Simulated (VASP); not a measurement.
# NdZrS2 (R3m) in VASP: single point with PBE

Aim: the single point of NdZrS2 with PBE.

All numbers are computed with VASP 6.6.1; they aren't measurements. Logs are shortened: lines on timing, memory, paths and dates and some standing lists are left out, and cuts for length are marked.

## (1) The cell of the first run

It takes space group R3m (No. 160, trigonal). Conventional cell: a = 3.757 Å, b = 3.757 Å, c = 20.412 Å, α = 90.00°, β = 90.00°, γ = 120.00°. Nd (site symmetry 3m) has 6 S at 2.81 to 2.93 Å and 4 Zr at 3.57 to 3.90 Å and 6 Nd at 3.76 Å within 3.9 Å. Zr (site symmetry 3m) has 6 S at 2.61 to 2.69 Å within 3.4 Å. S (site symmetry 3m) has 3 Zr at 2.69 Å and 3 Nd at 2.93 Å and 10 S at 3.74 to 3.76 Å within 3.8 Å. Within 3.4 Å of S (site symmetry 3m) lie 3 Zr at 2.61 Å and 3 Nd at 2.81 Å.

The cell was generated, and may not be a known phase.

## (2) Single point, PBE, collinear spin

File INCAR:

```
PREC = Accurate
ENCUT = 500
EDIFF = 1E-6
ISMEAR = 0
SIGMA = 0.1
LREAL = False
LASPH = True
NELM = 200
ALGO = Normal
ISIF = 2
LWAVE = False
LCHARG = False
ISPIN = 2
MAGMOM = 0 1 0 0
LORBIT = 11
LMAXMIX = 6
GGA = PE
NBANDS = 30
GGA_COMPAT = False
```

File KPOINTS:

```
regular mesh
0
Gamma
  6 6 6
```

File POSCAR:

```
NdZrS2
1.0
    1.8783492948      1.0844654710      6.8040547518
   -1.8783492948      1.0844654710      6.8040547518
    0.0000000000     -2.1689309419      6.8040547518
Nd Zr S
1 1 2
Direct
    0.6519664784      0.6519664784      0.6519664784
    0.8267934721      0.8267934721      0.8267934721
    0.4153162155      0.4153162155      0.4153162155
    0.2312684140      0.2312684140      0.2312684140
```

Potentials or basis: VASP PAW PBE potentials, release 64 (Nd_3, Zr_sv, S), 4f in core.

Launch:

```sh
> cat potpaw_PBE.64/Nd_3/POTCAR potpaw_PBE.64/Zr_sv/POTCAR potpaw_PBE.64/S/POTCAR > POTCAR
> mpirun -np 1 vasp_std > vasp.out
```

OUTCAR:

```text
PREC = Accurate
   ENCUT = 500
   EDIFF = 1E-6
   ISMEAR = 0
   LREAL = False
   LASPH = True
   NELM = 200
   ISIF = 2
   ISPIN = 2
   LORBIT = 11
   GGA = PE

 ion  position               nearest neighbor table
   1  0.652  0.652  0.652-   4 2.81   4 2.81   4 2.81   3 2.93   3 2.93   3 2.93   2 3.57
   2  0.827  0.827  0.827-   4 2.61   4 2.61   4 2.61   3 2.69   3 2.69   3 2.69   1 3.57
   3  0.415  0.415  0.415-   2 2.69   2 2.69   2 2.69   1 2.93   1 2.93   1 2.93
   4  0.231  0.231  0.231-   2 2.61   2 2.61   2 2.61   1 2.81   1 2.81   1 2.81

  LATTYP: Found a trigonal (rhomboedric) cell.
 ALAT       =     7.1413879951
 COS(alpha) =     0.8616378029

  Lattice vectors:

 A1 = (   1.8783492948,   1.0844654710,   6.8040547518)
 A2 = (  -1.8783492948,   1.0844654710,   6.8040547518)
 A3 = (   0.0000000000,  -2.1689309419,   6.8040547518)

Analysis of symmetry for initial positions (statically):
=====================================================================
 Subroutine PRICEL returns:
 Original cell was already a primitive cell.

 Routine SETGRP: Setting up the symmetry group for a
 trigonal (rhombohedral) supercell.

 Subroutine GETGRP returns: Found  6 space group operations
 (whereof  6 operations were pure point group operations)
 out of a pool of 12 trial point group operations.

The static configuration has the point symmetry C_3v.

Analysis of symmetry for dynamics (positions and initial velocities):
=====================================================================
 Subroutine PRICEL returns:
 Original cell was already a primitive cell.

 Routine SETGRP: Setting up the symmetry group for a
 trigonal (rhombohedral) supercell.

 Subroutine GETGRP returns: Found  6 space group operations
 (whereof  6 operations were pure point group operations)
 out of a pool of 12 trial point group operations.

The dynamic configuration has the point symmetry C_3v.

Analysis of structural, dynamic, and magnetic symmetry:
=====================================================================
 Subroutine PRICEL returns:
 Original cell was already a primitive cell.

 Routine SETGRP: Setting up the symmetry group for a
 trigonal (rhombohedral) supercell.

 Subroutine GETGRP returns: Found  6 space group operations
 (whereof  6 operations were pure point group operations)
 out of a pool of 12 trial point group operations.

The overall configuration has the point symmetry C_3v.

 Subroutine INISYM returns: Found  6 space group operations
 (whereof  6 operations are pure point group operations),
 and found     1 'primitive' translations

----------------------------------------------------------------------------------------

                                     Primitive cell

  volume of cell :      83.1594

  direct lattice vectors                    reciprocal lattice vectors
     1.878349295  1.084465471  6.804054752     0.266191172  0.153685545  0.048990396
    -1.878349295  1.084465471  6.804054752    -0.266191172  0.153685545  0.048990396
     0.000000000 -2.168930942  6.804054752     0.000000000 -0.307371089  0.048990396

  length of vectors
     7.141387995  7.141387995  7.141387995     0.311250776  0.311250776  0.311250776

  position of ions in fractional coordinates (direct lattice)
     0.651966478  0.651966478  0.651966478
     0.826793472  0.826793472  0.826793472
     0.415316215  0.415316215  0.415316215
     0.231268414  0.231268414  0.231268414

  ion indices of the primitive-cell ions
   primitive index   ion index
                 1           1
                 2           2
                 3           3
                 4           4

----------------------------------------------------------------------------------------

 KPOINTS: regular mesh

Automatic generation of k-mesh.
 Grid dimensions read from file:
 generate k-points for:    6    6    6

 Generating k-lattice:

  Cartesian coordinates                     Fractional coordinates (reciprocal lattice)
     0.044365195  0.025614257  0.008165066     0.166666667  0.000000000  0.000000000
    -0.044365195  0.025614257  0.008165066     0.000000000  0.166666667  0.000000000
     0.000000000 -0.051228515  0.008165066     0.000000000  0.000000000  0.166666667

  Length of vectors
     0.051875129  0.051875129  0.051875129

  Shift w.r.t. Gamma in fractional coordinates (k-lattice)
     0.000000000  0.000000000  0.000000000

 Subroutine IBZKPT returns following result:
 ===========================================

 Found     32 irreducible k-points:

 Following reciprocal coordinates:
            Coordinates               Weight
  0.000000  0.000000  0.000000      1.000000
  0.166667 -0.000000  0.000000      6.000000
  0.333333 -0.000000  0.000000      6.000000
  0.500000 -0.000000  0.000000      3.000000
  0.166667  0.166667  0.000000      6.000000
  0.333333  0.166667  0.000000     12.000000
[... 16 lines left out ...]
  0.500000  0.500000  0.166667      6.000000
 -0.333333  0.500000  0.166667     12.000000
 [... further k-points ...]
   k-points           NKPTS =     32   k-points in BZ     NKDIM =     32   number of bands    NBANDS=     30
   number of dos      NEDOS =    301   number of ions     NIONS =      4
   total plane-waves  NPLWV = 157464
   dimension x,y,z NGX =    54 NGY =   54 NGZ =   54
   dimension x,y,z NGXF=   108 NGYF=  108 NGZF=  108
   ions per type =               1   1   2
   NGX,Y,Z   is equivalent  to a cutoff of  12.57, 12.57, 12.57 a.u.
   NGXF,Y,Z  is equivalent  to a cutoff of  25.14, 25.14, 25.14 a.u.
 SYSTEM =  unknown system
   PREC   = accura    normal or accurate (medium, high low for compatibility)
   ISTART =      0    job   : 0-new  1-cont  2-samecut
   ICHARG =      2    charge: 1-file 2-atom 10-const
   ISPIN  =      2    spin polarized calculation?
   LNONCOLLINEAR =      F non collinear calculations
   LSORBIT =      F    spin-orbit coupling
   LASPH  =      T    aspherical Exc in radial PAW
   ENCUT  =  500.0 eV  36.75 Ry    6.06 a.u.  13.02 13.02 13.02*2*pi/ulx,y,z
   NELM   =    200;   NELMIN=  2; NELMDL= -5     # of ELM steps
   EDIFF  = 0.1E-05   stopping-criterion for ELM
   LREAL  =      F    real-space projection
   EDIFFG = 0.1E-04   stopping-criterion for IOM
   NSW    =      0    number of steps for IOM
   IBRION =     -1    ionic relax: 0-MD 1-quasi-New 2-CG
   NFREE  =      0    steps in history (QN), initial steepest desc. (CG)
   ISIF   =      2    stress and relaxation
   ISYM   =      2    0-nonsym 1-usesym 2-fastsym
   POTIM  = 0.5000    time-step for ionic-motion
   TEBEG  =    0.0;   TEEND  =   0.0 temperature during run
   PSTRESS=    0.0 pullay stress
   NELECT =      35.0000    total number of electrons
   NUPDOWN=      -1.0000    fix difference up-down
   EMIN   =  10.00;   EMAX   =-10.00  energy-range for DOS
   EFERMI =   0.00;   METHOD = LEGACY
   ISMEAR =     0;   SIGMA  =   0.10  broadening in eV -4-tet -1-fermi 0-gaus
   EFERMI_NEDOS =   21; number of points for ismear=-14 and -15
   IALGO  =     38    algorithm
   IMIX   =      4    mixing-type and parameters
     AMIX     =   0.40;   BMIX     =  1.00
     AMIX_MAG =   1.60;   BMIX_MAG =  1.00
  volume/ion in A,a.u.               =      20.79       140.30
  Fermi-wavevector in a.u.,A,eV,Ry     =   1.226857  2.318423 20.479178  1.505177
  Thomas-Fermi vector in A             =   2.361842
   LORBIT       =     11    0 simple, 1 ext, 2 COOP (PROOUT), +10 PAW based schemes
   GGA     = PE    functional components
   LHFCALC =     F    Hartree Fock is set to
   AEXX    =    0.0000 exact exchange contribution
   IVDW    =     0    specifies the selected vdW correction
   LEPSILON=     F    determine dielectric tensor
   LRPA    =     F    only Hartree local field effects (RPA)
 spin polarized calculation
 Gauss-broadening in eV      SIGMA  =   0.10
  energy-cutoff  :      500.00
  volume of cell :       83.16
 maximum number of plane-waves:      2138
 NGX is ok and might be reduce to    54
   NGX = 27   NGY = 27   NGZ = 27

 number of electron      35.0000000 magnetization       0.0002471

 Free energy of the ion-electron system (eV)
  ---------------------------------------------------
  ext. energy  EPLUGINS =         0.00000000
  ---------------------------------------------------
  free energy    TOTEN  =       -28.13684387 eV

  energy without entropy =      -28.12095220  energy(sigma->0) =      -28.12889803

 E-fermi :   8.1024     XC(G=0): -10.7612

 val. band max:        8.0856175014   @ k =  -0.3333   0.3333   0.3333
 cond. band min:       8.1074306846   @ k =  -0.3333   0.5000   0.3333
 fundamental gap:      0.0218131832
 Fermi energy:         8.1024021913

 spin component 1

 k-point     1 :       0.0000    0.0000    0.0000
  band No.  band energies     occupation
      1     -41.9235      1.00000
      2     -30.3801      1.00000
      3     -19.9748      1.00000
      4     -19.9463      1.00000
      5     -19.9463      1.00000
      6     -11.9362      1.00000
[... 757 lines left out ...]
     28      14.2641      0.00000
     29      15.0350      0.00000

 [... further k-points ...]

 spin component 2

 k-point     1 :       0.0000    0.0000    0.0000
  band No.  band energies     occupation
      1     -41.9230      1.00000
      2     -30.3804      1.00000
      3     -19.9743      1.00000
      4     -19.9456      1.00000
      5     -19.9456      1.00000
      6     -11.9364      1.00000
[... 757 lines left out ...]
     28      14.2641      0.00000
     29      15.0350      0.00000

 [... further k-points ...]

 [bands above 29 left out]

------------------------ aborting loop because EDIFF is reached ----------------------------------------

  FORCE on cell =-STRESS in cart. coord.  units (eV):
  Direction    XX          YY          ZZ          XY          YZ          ZX
  --------------------------------------------------------------------------------------
  -------------------------------------------------------------------------------------
  Total        0.1193678      0.1193678     -0.0365410      0.0000000     -0.0000000      0.0000000
  in kB        2.2997826      2.2997826     -0.7040122      0.0000000     -0.0000000      0.0000000
  external PRESSURE =       1.2985177 kB  Pullay stress =       0.0000000 kB

 VOLUME and BASIS-vectors are now :
 -----------------------------------------------------------------------------
  energy-cutoff  :      500.00
  volume of cell :       83.16
      direct lattice vectors                 reciprocal lattice vectors
     1.878349295  1.084465471  6.804054752     0.266191172  0.153685545  0.048990396
    -1.878349295  1.084465471  6.804054752    -0.266191172  0.153685545  0.048990396
     0.000000000 -2.168930942  6.804054752     0.000000000 -0.307371089  0.048990396

 POSITION                                       TOTAL-FORCE (eV/Angst)
 -----------------------------------------------------------------------------------
      0.00000      0.00000     13.30805         0.000000      0.000000      0.005364
      0.00000      0.00000     16.87664         0.000000      0.000000      0.018164
      0.00000      0.00000      8.47750         0.000000      0.000000      0.072986
      0.00000      0.00000      4.72069         0.000000     -0.000000     -0.096514
 -----------------------------------------------------------------------------------
    total drift:                                0.000000      0.000000      0.000047

  FREE ENERGIE OF THE ION-ELECTRON SYSTEM (eV)
  ---------------------------------------------------
  free  energy   TOTEN  =       -28.1368438659 eV

  energy  without entropy=      -28.1209522007  energy(sigma->0) =      -28.12889803

 total charge

# of ion       s       p       d       tot
------------------------------------------
    1        2.080   5.838   1.010   8.927
    2        2.130   5.971   1.657   9.758
    3        1.316   2.428   0.000   3.744
    4        1.315   2.456   0.000   3.771
--------------------------------------------------
tot          6.841  16.693   2.667  26.201

 magnetization (x)

# of ion       s       p       d       tot
------------------------------------------
    1       -0.000  -0.000  -0.000  -0.000
    2        0.000   0.000   0.000   0.000
    3       -0.000   0.000   0.000  -0.000
    4       -0.000  -0.000   0.000  -0.000
--------------------------------------------------
tot         -0.000  -0.000   0.000   0.000
```

Wall time 6.3 min (1 thread of AMD EPYC 7R13 (Zen 3), shared host); peak memory 0.54 GiB.

Results:

- Free energy: -28.1368 eV
- Pressure: 0.1 GPa
- Largest force: 0.097 eV/Å
- Net moment: 0.00 μB per cell
- Valence electrons inside the program's atomic spheres: Nd 8.93; Zr 9.76; S 3.74, 3.77

Forces on the atoms (eV/Å):
```
Nd   0.000  0.000  0.005
Zr   0.000  0.000  0.018
S    0.000  0.000  0.073
S    0.000  0.000 -0.097
```

Caveat: the magnetic or orbital state may not be the lowest; the moments typed at the start vanished in this run; spin-orbit coupling is left out, which moves the levels of the heavy elements; the 4f electrons are frozen in the core, so they carry no moment and show no levels.
